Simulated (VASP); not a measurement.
# ScHO2 (P1) in VASP: further runs, part 2 of 3

VASP 6.6.1. Earlier steps stand in the parts before.

### 3 Single point, PBEsol (atom 2 (H) moved by (-0.300, +0.300) A along [1 1 0] and z)

The input, INCAR:

```
SYSTEM = ScHO2
ALGO = Normal
EDIFF = 1E-7
ENCUT = 520
GGA = PS
ISIF = 2
ISMEAR = 0
LASPH = .True.
LCHARG = .False.
LREAL = .False.
LWAVE = .False.
NBANDS = 20
NELM = 100
PREC = Accurate
SIGMA = 0.05
```

The input, KPOINTS:

```
k-points
0
Gamma
  9 9 9
  0 0 0
```

The input, POSCAR:

```
ScHO2
1.0
    1.6165890435      0.9333381194      4.5309241552
   -1.6165890435      0.9333381194      4.5309241552
    0.0000000000     -1.8666762389      4.5309241552
Sc H O
1 1 2
Direct
    0.0000000000      0.0000000000      0.0000000000
    0.4185790305      0.5498010224      0.5978316050
    0.5897010000      0.5897010000      0.5897010000
    0.4102990000      0.4102990000      0.4102990000
```

Potentials or basis: VASP PAW PBE potentials, release 64 (Sc_sv, H, O).

On the command line:

```sh
> cat potpaw_PBE.64/Sc_sv/POTCAR potpaw_PBE.64/H/POTCAR potpaw_PBE.64/O/POTCAR > POTCAR
> mpirun -np 1 vasp_std > vasp.out
```

OUTCAR:

```text
SYSTEM = ScHO2
   EDIFF = 1E-7
   ENCUT = 520
   GGA = PS
   ISIF = 2
   ISMEAR = 0
   LASPH = .True.
   LREAL = .False.
   NELM = 100
   PREC = Accurate

 ion  position               nearest neighbor table
   1  0.000  0.000  0.000-   3 2.14   4 2.14   3 2.14   3 2.14   4 2.14   4 2.14
   2  0.419  0.550  0.598-   3 0.97
   3  0.590  0.590  0.590-   2 0.97   1 2.14   1 2.14   1 2.14
   4  0.410  0.410  0.410-   1 2.14   1 2.14   1 2.14

  LATTYP: Found a trigonal (rhomboedric) cell.
 ALAT       =     4.9003830341
 COS(alpha) =     0.7823447222

  Lattice vectors:

 A1 = (   1.6165890435,   0.9333381194,   4.5309241552)
 A2 = (  -1.6165890435,   0.9333381194,   4.5309241552)
 A3 = (   0.0000000000,  -1.8666762389,   4.5309241552)

Analysis of symmetry for initial positions (statically):
=====================================================================
 Subroutine PRICEL returns:
 Original cell was already a primitive cell.

 Routine SETGRP: Setting up the symmetry group for a
 trigonal (rhombohedral) supercell.

 Subroutine GETGRP returns: Found  1 space group operations
 (whereof  1 operations were pure point group operations)
 out of a pool of 12 trial point group operations.

The static configuration has the point symmetry C_1 .

Analysis of symmetry for dynamics (positions and initial velocities):
=====================================================================
 Subroutine PRICEL returns:
 Original cell was already a primitive cell.

 Routine SETGRP: Setting up the symmetry group for a
 trigonal (rhombohedral) supercell.

 Subroutine GETGRP returns: Found  1 space group operations
 (whereof  1 operations were pure point group operations)
 out of a pool of 12 trial point group operations.

The dynamic configuration has the point symmetry C_1 .

 Subroutine INISYM returns: Found  1 space group operations
 (whereof  1 operations are pure point group operations),
 and found     1 'primitive' translations

----------------------------------------------------------------------------------------

                                     Primitive cell

  volume of cell :      41.0182

  direct lattice vectors                    reciprocal lattice vectors
     1.616589044  0.933338119  4.530924155     0.309293201  0.178570513  0.073568509
    -1.616589044  0.933338119  4.530924155    -0.309293201  0.178570513  0.073568509
     0.000000000 -1.866676239  4.530924155     0.000000000 -0.357141026  0.073568509

  length of vectors
     4.900383034  4.900383034  4.900383034     0.364639600  0.364639600  0.364639600

  position of ions in fractional coordinates (direct lattice)
     0.000000000  0.000000000  0.000000000
     0.418579030  0.549801022  0.597831605
     0.589701000  0.589701000  0.589701000
     0.410299000  0.410299000  0.410299000

  ion indices of the primitive-cell ions
   primitive index   ion index
                 1           1
                 2           2
                 3           3
                 4           4

----------------------------------------------------------------------------------------

 KPOINTS: k-points

Automatic generation of k-mesh.
 Grid dimensions read from file:
 generate k-points for:    9    9    9

 Generating k-lattice:

  Cartesian coordinates                     Fractional coordinates (reciprocal lattice)
     0.034365911  0.019841168  0.008174279     0.111111111 -0.000000000 -0.000000000
    -0.034365911  0.019841168  0.008174279    -0.000000000  0.111111111 -0.000000000
     0.000000000 -0.039682336  0.008174279     0.000000000  0.000000000  0.111111111

  Length of vectors
     0.040515511  0.040515511  0.040515511

  Shift w.r.t. Gamma in fractional coordinates (k-lattice)
     0.000000000  0.000000000  0.000000000

 Subroutine IBZKPT returns following result:
 ===========================================

 Found    365 irreducible k-points:

 Following reciprocal coordinates:
            Coordinates               Weight
  0.000000  0.000000  0.000000      1.000000
  0.111111  0.000000 -0.000000      2.000000
  0.000000  0.111111 -0.000000      2.000000
 -0.000000 -0.000000  0.111111      2.000000
  0.222222  0.000000 -0.000000      2.000000
  0.000000  0.222222 -0.000000      2.000000
[... 16 lines left out ...]
  0.333333  0.111111  0.000000      2.000000
 -0.333333 -0.000000 -0.111111      2.000000
 [... further k-points ...]
   k-points           NKPTS =    365   k-points in BZ     NKDIM =    365   number of bands    NBANDS=     20
   number of dos      NEDOS =    301   number of ions     NIONS =      4
   total plane-waves  NPLWV =  46656
   dimension x,y,z NGX =    36 NGY =   36 NGZ =   36
   dimension x,y,z NGXF=    72 NGYF=   72 NGZF=   72
   ions per type =               1   1   2
   NGX,Y,Z   is equivalent  to a cutoff of  12.21, 12.21, 12.21 a.u.
   NGXF,Y,Z  is equivalent  to a cutoff of  24.43, 24.43, 24.43 a.u.
 SYSTEM =  ScHO2
   PREC   = accura    normal or accurate (medium, high low for compatibility)
   ISTART =      0    job   : 0-new  1-cont  2-samecut
   ICHARG =      2    charge: 1-file 2-atom 10-const
   ISPIN  =      1    spin polarized calculation?
   LNONCOLLINEAR =      F non collinear calculations
   LSORBIT =      F    spin-orbit coupling
   LASPH  =      T    aspherical Exc in radial PAW
   ENCUT  =  520.0 eV  38.22 Ry    6.18 a.u.   9.11  9.11  9.11*2*pi/ulx,y,z
   NELM   =    100;   NELMIN=  2; NELMDL= -5     # of ELM steps
   EDIFF  = 0.1E-06   stopping-criterion for ELM
   LREAL  =      F    real-space projection
   EDIFFG = 0.1E-05   stopping-criterion for IOM
   NSW    =      0    number of steps for IOM
   IBRION =     -1    ionic relax: 0-MD 1-quasi-New 2-CG
   NFREE  =      0    steps in history (QN), initial steepest desc. (CG)
   ISIF   =      2    stress and relaxation
   ISYM   =      2    0-nonsym 1-usesym 2-fastsym
   POTIM  = 0.5000    time-step for ionic-motion
   TEBEG  =    0.0;   TEEND  =   0.0 temperature during run
   PSTRESS=    0.0 pullay stress
   NELECT =      24.0000    total number of electrons
   NUPDOWN=      -1.0000    fix difference up-down
   EMIN   =  10.00;   EMAX   =-10.00  energy-range for DOS
   EFERMI =   0.00;   METHOD = LEGACY
   ISMEAR =     0;   SIGMA  =   0.05  broadening in eV -4-tet -1-fermi 0-gaus
   EFERMI_NEDOS =   21; number of points for ismear=-14 and -15
   IALGO  =     38    algorithm
   IMIX   =      4    mixing-type and parameters
     AMIX     =   0.40;   BMIX     =  1.00
     AMIX_MAG =   1.60;   BMIX_MAG =  1.00
  volume/ion in A,a.u.               =      10.25        69.20
  Fermi-wavevector in a.u.,A,eV,Ry     =   1.369261  2.587529 25.509246  1.874877
  Thomas-Fermi vector in A             =   2.495152
   LORBIT       =      0    0 simple, 1 ext, 2 COOP (PROOUT), +10 PAW based schemes
   GGA     = PS    functional components
   LHFCALC =     F    Hartree Fock is set to
   AEXX    =    0.0000 exact exchange contribution
   IVDW    =     0    specifies the selected vdW correction
   LEPSILON=     F    determine dielectric tensor
   LRPA    =     F    only Hartree local field effects (RPA)
 non-spin polarized calculation
 Gauss-broadening in eV      SIGMA  =   0.05
  energy-cutoff  :      520.00
  volume of cell :       41.02
 maximum number of plane-waves:      1122
   NGX = 19   NGY = 19   NGZ = 19

 number of electron      24.0000002 magnetization

 Free energy of the ion-electron system (eV)
  ---------------------------------------------------
  ext. energy  EPLUGINS =         0.00000000
  ---------------------------------------------------
  free energy    TOTEN  =       -30.49888512 eV

  energy without entropy =      -30.49888512  energy(sigma->0) =      -30.49888512

 E-fermi :   1.6949     XC(G=0): -10.3802

 val. band max:        1.3856454625   @ k =  -0.1111   0.1111   0.0000
 cond. band min:       5.2597937294   @ k =  -0.0000   0.4444   0.4444
 fundamental gap:      3.8741482670
 Fermi energy:         1.6949377068

 k-point     1 :       0.0000    0.0000    0.0000
  band No.  band energies     occupation
      1     -45.8739      2.00000
      2     -24.7577      2.00000
      3     -24.3976      2.00000
      4     -24.3876      2.00000
      5     -17.1935      2.00000
      6     -13.7796      2.00000
[... 541 lines left out ...]
     19      13.8159      0.00000
     20      14.7958      0.00000

 [... further k-points ...]

------------------------ aborting loop because EDIFF is reached ----------------------------------------

  FORCE on cell =-STRESS in cart. coord.  units (eV):
  Direction    XX          YY          ZZ          XY          YZ          ZX
  --------------------------------------------------------------------------------------
  -------------------------------------------------------------------------------------
  Total       -1.1660228     -1.3021589      3.0836036     -0.0742426      0.1734179      0.0950484
  in kB      -45.5450233    -50.8625207    120.4460195     -2.8999255      6.7737272      3.7126035
  external PRESSURE =       8.0128251 kB  Pullay stress =       0.0000000 kB

 VOLUME and BASIS-vectors are now :
 -----------------------------------------------------------------------------
  energy-cutoff  :      520.00
  volume of cell :       41.02
      direct lattice vectors                 reciprocal lattice vectors
     1.616589044  0.933338119  4.530924155     0.309293201  0.178570513  0.073568509
    -1.616589044  0.933338119  4.530924155    -0.309293201  0.178570513  0.073568509
     0.000000000 -1.866676239  4.530924155     0.000000000 -0.357141026  0.073568509

 POSITION                                       TOTAL-FORCE (eV/Angst)
 -----------------------------------------------------------------------------------
      0.00000      0.00000      0.00000        -0.089800     -0.059705      2.044982
     -0.21213     -0.21213      7.09639         0.236721      0.217589     -2.755814
      0.00000     -0.00000      8.01567         0.135336      0.125861      2.525684
      0.00000     -0.00000      5.57710        -0.282258     -0.283745     -1.814851
 -----------------------------------------------------------------------------------
    total drift:                               -0.000047     -0.000056     -0.000100

  FREE ENERGIE OF THE ION-ELECTRON SYSTEM (eV)
  ---------------------------------------------------
  free  energy   TOTEN  =       -30.4988851182 eV

  energy  without entropy=      -30.4988851182  energy(sigma->0) =      -30.49888512
```

OSZICAR:

```text
N       E                     dE             d eps       ncg     rms          rms(c)
DAV:   1     0.248059103522E+03    0.24806E+03   -0.11772E+04 14800   0.127E+03
DAV:   2    -0.124143434860E+02   -0.26047E+03   -0.25034E+03 15992   0.391E+02
DAV:   3    -0.356402186076E+02   -0.23226E+02   -0.22685E+02 19364   0.121E+02
DAV:   4    -0.363412406678E+02   -0.70102E+00   -0.69966E+00 19572   0.215E+01
DAV:   5    -0.363555744145E+02   -0.14334E-01   -0.14331E-01 18628   0.279E+00    0.162E+01
DAV:   6    -0.307305160429E+02    0.56251E+01   -0.22335E+01 23428   0.514E+01    0.691E+00
DAV:   7    -0.305737144996E+02    0.15680E+00   -0.12412E+00 18004   0.861E+00    0.425E+00
DAV:   8    -0.305023115713E+02    0.71403E-01   -0.25006E-01 23224   0.604E+00    0.860E-01
DAV:   9    -0.304986027490E+02    0.37088E-02   -0.29245E-02 19784   0.146E+00    0.281E-01
DAV:  10    -0.304989856929E+02   -0.38294E-03   -0.12149E-02 21784   0.103E+00    0.180E-01
DAV:  11    -0.304988169165E+02    0.16878E-03   -0.17701E-03 21156   0.327E-01    0.487E-02
DAV:  12    -0.304988940560E+02   -0.77140E-04   -0.40840E-04 22684   0.266E-01    0.453E-02
DAV:  13    -0.304988837499E+02    0.10306E-04   -0.92854E-05 22848   0.122E-01    0.706E-03
DAV:  14    -0.304988849050E+02   -0.11551E-05   -0.34788E-06 21856   0.188E-02    0.260E-03
DAV:  15    -0.304988851047E+02   -0.19969E-06   -0.10345E-06 20192   0.824E-03    0.103E-03
DAV:  16    -0.304988851182E+02   -0.13494E-07   -0.36683E-08 11020   0.162E-03
   1 F= -.30498885E+02 E0= -.30498885E+02  d E =-.194672E-20
```

It took 3.7 min on 1 thread of Intel Xeon 6975P-C (Granite Rapids), shared host; peak memory 0.42 GiB.

What came out:

- Free energy: -30.4989 eV
- Pressure: 0.8 GPa
- Largest force: 2.775 eV/Å
- Band gap on the k mesh: 3.87 eV (least direct gap 4.25 eV)

Forces on the atoms (eV/Å):
```
Sc  -0.090 -0.060  2.045
H    0.237  0.218 -2.756
O    0.135  0.126  2.526
O   -0.282 -0.284 -1.815
```

Stress tensor (GPa, compression positive):
```
-4.55 -0.29  0.37
-0.29 -5.09  0.68
 0.37  0.68 12.04
```

Caveat: the cell differs from its parent crystal (atom 2 (H) moved by (-0.300, +0.300) A along [1 1 0] and z); the stress differs along the axes, from -5 to 12 GPa; the PAW data sets were made with another functional, which shifts forces and pressure a little. A k mesh can miss the band edges.

(Part 2 of 3 ends here.)
